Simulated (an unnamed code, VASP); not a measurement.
**Two plane-wave programs on Pb**

```
Pb
1.0
     0.00000    2.96858    6.53088
     1.69480    0.00000    6.53088
     1.69480    2.96858    0.00000
Pb
2
Cartesian
  1.6948 2.9686 1.7039
  1.6948 2.9686 11.3579
```

Alike in both runs: functional PBE; k mesh 6 × 6 × 6; occupations gaussian, width 0.1 eV; no spin polarisation.

The unnamed code relaxed the structure, and its values are those at the end. VASP's run is a single point on that final structure, the one shown.

|  | VASP | unnamed code |
| --- | --- | --- |
| version | VASP 6.6.1 | unnamed code |
| potentials or method | VASP PAW PBE potentials, release 64 (Pb_d) | scalar-relativistic, plane waves, PAW |
| plane-wave cutoff (eV) | 520 | 420 |
| valence electrons in the cell | 28 | 28 |

```tsv
	VASP	unnamed code	unnamed code less VASP
gap on the k mesh at the Fermi level (eV)	none	none	-
pressure (GPa)	-0.1	0.0	+0.06
rms of the force components (eV/Å)	0.003	0.004	+0.0004
```

A gap of «none» marks a metal or a gap that the smearing closes.

The k mesh is coarse, so the values compare programs but aren't converged. Spin-orbit coupling is off throughout.
